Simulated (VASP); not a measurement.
Wanted: the native input for a VASP 6.6.1 run.

| Quantity | Value |
| --- | --- |
| Task | relaxation of cell and atoms |
| Functional | PBEsol |
| Dispersion | D3(BJ) |
| Potentials or basis | VASP PAW PBE potentials, release 64 (Na_pv) |
| Cutoff | 500 eV |
| k mesh | 22 × 22 × 22 |
| Occupations | gaussian, width 0.1 eV |
| Spin | no spin polarisation |
| Target pressure | 48 GPa |
| Dipole correction | no |
| Further INCAR settings | ALGO = Normal; EDIFF = 1e-07; IBRION = 2; EDIFFG = -0.004; NSW = 70; ISIF = 3 |

The structure of Na lies in POSCAR:

```
Na
1.0
   -1.3419719143      1.3419719143      1.3419719143
    1.3419719143     -1.3419719143      1.3419719143
    1.3419719143      1.3419719143     -1.3419719143
Na
1
Direct
    0.0000000000      0.0000000000      0.0000000000
```

The input as run:

INCAR

```
PREC = Accurate ; ENCUT = 500
EDIFF = 1E-7 ; ISMEAR = 0
SIGMA = 0.1 ; LREAL = F
LASPH = T ; NELM = 120
ALGO = Normal ; ISIF = 3
LWAVE = F ; LCHARG = F
GGA = PS ; IVDW = 12
IBRION = 2 ; NSW = 70
EDIFFG = -0.004 ; PSTRESS = 480.0
GGA_COMPAT = F ; NELMIN = 4
```

KPOINTS

```
regular mesh
0
Gamma
  22 22 22
```

Potentials or basis: VASP PAW PBE potentials, release 64 (Na_pv).

Command:

```console
$ cat potpaw_PBE.64/Na_pv/POTCAR > POTCAR
$ mpirun -np 1 vasp_std > vasp.out
```

Results of the run:

| Item | Value |
| --- | --- |
| Relaxed volume | 13.19 Å³/atom |
| Relaxed cell | a = 2.578 Å, b = 2.578 Å, c = 2.578 Å, α = 109.47°, β = 109.47°, γ = 109.47° |
| Space group after relaxing (to 0.1 Å) | Im-3m (No. 229) |
| Energy change on relaxing (the run minimises the enthalpy) | -1705.4 meV/atom |
| Ionic steps | 19 |
| Pressure after relaxing | 48.0 GPa |
| Band gap on the k mesh | zero (an odd number of electrons rules out a gap without spin polarisation) |
| Dispersion energy per atom | -0.447 eV |

Caveat: the cell is relaxed towards a set pressure, so the run minimises the enthalpy, not the energy; the volume moved by over 15 % at a fixed basis, so the end points are rough; the PAW data sets were made with another functional, which shifts forces and pressure a little.

Wall time 2.8 min on 1 thread of Intel Xeon 8481C (shared host), peak memory 0.14 GiB.
